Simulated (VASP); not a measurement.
# CoPdO2 (R-3m) in VASP: further runs

CoPdO2 is run at these levels: PBE; tasks: single point.

Everything below comes from runs of VASP 6.6.1. Logs are shortened: lines on timing, memory, paths and dates and some standing lists are left out, and cuts for length are marked.

**1. The cell of the first run**

It takes space group R-3m (No. 166, trigonal). The conventional cell has a = 2.862 Å, b = 2.862 Å, c = 17.837 Å, α = 90.00°, β = 90.00°, γ = 120.00°. Co (site symmetry -3m) has 6 O at 1.91 Å within 2.5 Å. Pd (site symmetry -3m) has 2 O at 2.01 Å within 2.7 Å. Within 2.6 Å of O (site symmetry 3m) lie 3 Co at 1.91 Å and 1 Pd at 2.01 Å and 3 O at 2.53 Å.

**2. Single point, PBE**

INCAR reads:

```
PREC = Accurate
ENCUT = 520
EDIFF = 1E-7
ISMEAR = 0
SIGMA = 0.15
LREAL = False
LASPH = True
NELM = 100
ALGO = Normal
ISIF = 2
LWAVE = False
LCHARG = False
GGA = PE
NBANDS = 24
```

KPOINTS reads:

```
regular mesh
0
Gamma
  12 12 12
```

POSCAR reads:

```
CoPdO2
1.0
    1.4310570750      0.8262211875      5.9455726759
   -1.4310570750      0.8262211875      5.9455726759
    0.0000000000     -1.6524423749      5.9455726759
Co Pd O
1 1 2
Direct
    0.5000000000      0.5000000000      0.5000000000
    0.0000000000      0.0000000000      0.0000000000
    0.1128397895      0.1128397895      0.1128397895
    0.8871602105      0.8871602105      0.8871602105
```

Potentials or basis: VASP PAW PBE potentials, release 64 (Co, Pd, O).

Run with:

```bash
> cat potpaw_PBE.64/Co/POTCAR potpaw_PBE.64/Pd/POTCAR potpaw_PBE.64/O/POTCAR > POTCAR
> mpirun -np 1 vasp_std > vasp.out
```

OUTCAR:

```text
PREC = Accurate
   ENCUT = 520
   EDIFF = 1E-7
   ISMEAR = 0
   LREAL = False
   LASPH = True
   NELM = 100
   ISIF = 2
   GGA = PE

 ion  position               nearest neighbor table
   1  0.500  0.500  0.500-   3 1.91   4 1.91   3 1.91   3 1.91   4 1.91   4 1.91
   2  0.000  0.000  0.000-   3 2.01   4 2.01
   3  0.113  0.113  0.113-   1 1.91   1 1.91   1 1.91   2 2.01
   4  0.887  0.887  0.887-   1 1.91   1 1.91   1 1.91   2 2.01

  LATTYP: Found a trigonal (rhomboedric) cell.
 ALAT       =     6.1709318783
 COS(alpha) =     0.8924420784

  Lattice vectors:

 A1 = (   1.4310570750,   0.8262211875,   5.9455726759)
 A2 = (  -1.4310570750,   0.8262211875,   5.9455726759)
 A3 = (   0.0000000000,  -1.6524423749,   5.9455726759)

Analysis of symmetry for initial positions (statically):
=====================================================================
 Subroutine PRICEL returns:
 Original cell was already a primitive cell.

 Routine SETGRP: Setting up the symmetry group for a
 trigonal (rhombohedral) supercell.

 Subroutine GETGRP returns: Found 12 space group operations
 (whereof 12 operations were pure point group operations)
 out of a pool of 12 trial point group operations.

The static configuration has the point symmetry D_3d.

Analysis of symmetry for dynamics (positions and initial velocities):
=====================================================================
 Subroutine PRICEL returns:
 Original cell was already a primitive cell.

 Routine SETGRP: Setting up the symmetry group for a
 trigonal (rhombohedral) supercell.

 Subroutine GETGRP returns: Found 12 space group operations
 (whereof 12 operations were pure point group operations)
 out of a pool of 12 trial point group operations.

The dynamic configuration has the point symmetry D_3d.

 Subroutine INISYM returns: Found 12 space group operations
 (whereof 12 operations are pure point group operations),
 and found     1 'primitive' translations

----------------------------------------------------------------------------------------

                                     Primitive cell

  volume of cell :      42.1792

  direct lattice vectors                    reciprocal lattice vectors
     1.431057075  0.826221187  5.945572676     0.349392074  0.201721608  0.056064126
    -1.431057075  0.826221187  5.945572676    -0.349392074  0.201721608  0.056064126
     0.000000000 -1.652442375  5.945572676     0.000000000 -0.403443216  0.056064126

  length of vectors
     6.170931878  6.170931878  6.170931878     0.407320040  0.407320040  0.407320040

  position of ions in fractional coordinates (direct lattice)
     0.500000000  0.500000000  0.500000000
     0.000000000  0.000000000  0.000000000
     0.112839790  0.112839790  0.112839790
     0.887160210  0.887160210  0.887160210

  ion indices of the primitive-cell ions
   primitive index   ion index
                 1           1
                 2           2
                 3           3
                 4           4

----------------------------------------------------------------------------------------

 KPOINTS: regular mesh

Automatic generation of k-mesh.
 Grid dimensions read from file:
 generate k-points for:   12   12   12

 Generating k-lattice:

  Cartesian coordinates                     Fractional coordinates (reciprocal lattice)
     0.029116006  0.016810134  0.004672010     0.083333333  0.000000000 -0.000000000
    -0.029116006  0.016810134  0.004672010     0.000000000  0.083333333 -0.000000000
     0.000000000 -0.033620268  0.004672010     0.000000000  0.000000000  0.083333333

  Length of vectors
     0.033943337  0.033943337  0.033943337

  Shift w.r.t. Gamma in fractional coordinates (k-lattice)
     0.000000000  0.000000000  0.000000000

 Subroutine IBZKPT returns following result:
 ===========================================

 Found    189 irreducible k-points:

 Following reciprocal coordinates:
            Coordinates               Weight
  0.000000  0.000000  0.000000      1.000000
  0.083333  0.000000 -0.000000      6.000000
  0.166667  0.000000  0.000000      6.000000
  0.250000 -0.000000  0.000000      6.000000
  0.333333 -0.000000 -0.000000      6.000000
  0.416667  0.000000 -0.000000      6.000000
[... 16 lines left out ...]
  0.500000  0.166667 -0.000000     12.000000
 -0.416667  0.166667  0.000000     12.000000
 [... further k-points ...]
   k-points           NKPTS =    189   k-points in BZ     NKDIM =    189   number of bands    NBANDS=     24
   number of dos      NEDOS =    301   number of ions     NIONS =      4
   total plane-waves  NPLWV = 110592
   dimension x,y,z NGX =    48 NGY =   48 NGZ =   48
   dimension x,y,z NGXF=    96 NGYF=   96 NGZF=   96
   ions per type =               1   1   2
   NGX,Y,Z   is equivalent  to a cutoff of  12.93, 12.93, 12.93 a.u.
   NGXF,Y,Z  is equivalent  to a cutoff of  25.86, 25.86, 25.86 a.u.
 SYSTEM =  unknown system
   PREC   = accura    normal or accurate (medium, high low for compatibility)
   ISTART =      0    job   : 0-new  1-cont  2-samecut
   ICHARG =      2    charge: 1-file 2-atom 10-const
   ISPIN  =      1    spin polarized calculation?
   LNONCOLLINEAR =      F non collinear calculations
   LSORBIT =      F    spin-orbit coupling
   LASPH  =      T    aspherical Exc in radial PAW
   ENCUT  =  520.0 eV  38.22 Ry    6.18 a.u.  11.47 11.47 11.47*2*pi/ulx,y,z
   NELM   =    100;   NELMIN=  2; NELMDL= -5     # of ELM steps
   EDIFF  = 0.1E-06   stopping-criterion for ELM
   LREAL  =      F    real-space projection
   EDIFFG = 0.1E-05   stopping-criterion for IOM
   NSW    =      0    number of steps for IOM
   IBRION =     -1    ionic relax: 0-MD 1-quasi-New 2-CG
   NFREE  =      0    steps in history (QN), initial steepest desc. (CG)
   ISIF   =      2    stress and relaxation
   ISYM   =      2    0-nonsym 1-usesym 2-fastsym
   POTIM  = 0.5000    time-step for ionic-motion
   TEBEG  =    0.0;   TEEND  =   0.0 temperature during run
   PSTRESS=    0.0 pullay stress
   NELECT =      31.0000    total number of electrons
   NUPDOWN=      -1.0000    fix difference up-down
   EMIN   =  10.00;   EMAX   =-10.00  energy-range for DOS
   EFERMI =   0.00;   METHOD = LEGACY
   ISMEAR =     0;   SIGMA  =   0.15  broadening in eV -4-tet -1-fermi 0-gaus
   EFERMI_NEDOS =   21; number of points for ismear=-14 and -15
   IALGO  =     38    algorithm
   IMIX   =      4    mixing-type and parameters
     AMIX     =   0.40;   BMIX     =  1.00
     AMIX_MAG =   1.60;   BMIX_MAG =  1.00
  volume/ion in A,a.u.               =      10.54        71.16
  Fermi-wavevector in a.u.,A,eV,Ry     =   1.477393  2.791868 29.697295  2.182690
  Thomas-Fermi vector in A             =   2.591802
   LORBIT       =      0    0 simple, 1 ext, 2 COOP (PROOUT), +10 PAW based schemes
   GGA     = PE    functional components
   LHFCALC =     F    Hartree Fock is set to
   AEXX    =    0.0000 exact exchange contribution
   IVDW    =     0    specifies the selected vdW correction
   LEPSILON=     F    determine dielectric tensor
   LRPA    =     F    only Hartree local field effects (RPA)
 non-spin polarized calculation
 Gauss-broadening in eV      SIGMA  =   0.15
  energy-cutoff  :      520.00
  volume of cell :       42.18
 maximum number of plane-waves:      1168
 NGX is ok and might be reduce to    48
   NGX = 23   NGY = 23   NGZ = 23

 number of electron      31.0000001 magnetization

 Free energy of the ion-electron system (eV)
  ---------------------------------------------------
  ext. energy  EPLUGINS =         0.00000000
  ---------------------------------------------------
  free energy    TOTEN  =       -25.60333582 eV

  energy without entropy =      -25.58745807  energy(sigma->0) =      -25.59539694

 E-fermi :   7.5704     XC(G=0): -12.3247

 val. band max:        7.5649474310   @ k =  -0.2500   0.1667   0.0833
 cond. band min:       7.5731703120   @ k =  -0.4167   0.5000   0.1667
 fundamental gap:      0.0082228809
 Fermi energy:         7.5703766329

 k-point     1 :       0.0000    0.0000    0.0000
  band No.  band energies     occupation
      1     -13.2911      2.00000
      2     -11.4334      2.00000
      3      -0.8410      2.00000
      4       1.5348      2.00000
      5       1.5348      2.00000
      6       2.5737      2.00000
[... 16 lines left out ...]
     23      24.7503      0.00000
     24      25.2075      0.00000

 k-point     2 :       0.0833    0.0000   -0.0000
  band No.  band energies     occupation
      1     -13.2137      2.00000
      2     -11.4293      2.00000
      3      -0.7536      2.00000
      4       1.3461      2.00000
      5       1.5762      2.00000
      6       2.7069      2.00000
[... 16 lines left out ...]
     23      24.3600      0.00000
     24      24.4973      0.00000

 k-point     3 :       0.1667    0.0000    0.0000
  band No.  band energies     occupation
      1     -12.9946      2.00000
      2     -11.4206      2.00000
      3      -0.5128      2.00000
      4       0.9760      2.00000
      5       1.6905      2.00000
      6       2.8304      2.00000
[... 16 lines left out ...]
     23      22.8907      0.00000
     24      23.2680      0.00000
[... 514 lines left out ...]
 k-point    23 :       0.5000    0.1667   -0.0000
  band No.  band energies     occupation
      1     -11.8683      2.00000
      2     -11.5098      2.00000
      3       0.2908      2.00000
      4       0.3354      2.00000
      5       1.5093      2.00000
      6       1.9541      2.00000
[... 16 lines left out ...]
     23      20.5115      0.00000
     24      20.9903      0.00000

 k-point    24 :      -0.4167    0.1667    0.0000
  band No.  band energies     occupation
      1     -11.7586      2.00000
      2     -11.5262      2.00000
      3       0.1415      2.00000
      4       0.3790      2.00000
      5       1.5660      2.00000
      6       1.9540      2.00000
[... 16 lines left out ...]
     23      20.6478      0.00000
     24      21.0689      0.00000

 [... further k-points ...]

------------------------ aborting loop because EDIFF is reached ----------------------------------------

  FORCE on cell =-STRESS in cart. coord.  units (eV):
  Direction    XX          YY          ZZ          XY          YZ          ZX
  --------------------------------------------------------------------------------------
  -------------------------------------------------------------------------------------
  Total        0.0312350      0.0312350      0.1031285      0.0000000      0.0000000      0.0000000
  in kB        1.1864614      1.1864614      3.9173381      0.0000000      0.0000000      0.0000000
  external PRESSURE =       2.0967536 kB  Pullay stress =       0.0000000 kB

 VOLUME and BASIS-vectors are now :
 -----------------------------------------------------------------------------
  energy-cutoff  :      520.00
  volume of cell :       42.18
      direct lattice vectors                 reciprocal lattice vectors
     1.431057075  0.826221187  5.945572676     0.349392074  0.201721608  0.056064126
    -1.431057075  0.826221187  5.945572676    -0.349392074  0.201721608  0.056064126
     0.000000000 -1.652442375  5.945572676     0.000000000 -0.403443216  0.056064126

 POSITION                                       TOTAL-FORCE (eV/Angst)
 -----------------------------------------------------------------------------------
      0.00000      0.00000      8.91836         0.000000      0.000000      0.000000
      0.00000      0.00000      0.00000        -0.000000      0.000000     -0.000000
      0.00000      0.00000      2.01269        -0.000000     -0.000000     -0.035331
      0.00000      0.00000     15.82403        -0.000000      0.000000      0.035331
 -----------------------------------------------------------------------------------
    total drift:                                0.000000     -0.000000      0.000000

  FREE ENERGIE OF THE ION-ELECTRON SYSTEM (eV)
  ---------------------------------------------------
  free  energy   TOTEN  =       -25.6033358182 eV

  energy  without entropy=      -25.5874580679  energy(sigma->0) =      -25.59539694
```

It took 16 min on 1 thread of Intel Xeon 8259CL, shared host; peak memory 0.46 GiB.

Results:

| Quantity | Value |
| --- | --- |
| Free energy | -25.6033 eV |
| Pressure | 0.2 GPa |
| Largest force | 0.035 eV/Å |
| Band gap on the k mesh | zero (an odd number of electrons rules out a gap without spin polarisation) |

Forces in eV/Å, atoms in the order of the input:
```
Co   0.000  0.000  0.000
Pd   0.000  0.000  0.000
O    0.000  0.000 -0.035
O    0.000  0.000  0.035
```

Caveat: an odd number of electrons without spin polarisation forces a metal; a magnetic or distorted state may lie lower; the run has no spin polarisation; semilocal functionals often make such compounds metallic where correlation or magnetic order opens a gap, which also shifts bond lengths. With open d or f shells a metallic result of PBE can be an artefact of self-interaction; +U or a hybrid may open a gap.

(Continued in part 2 of 2.)

The gap in the log of VASP goes by the Fermi energy; the results here count the filled bands.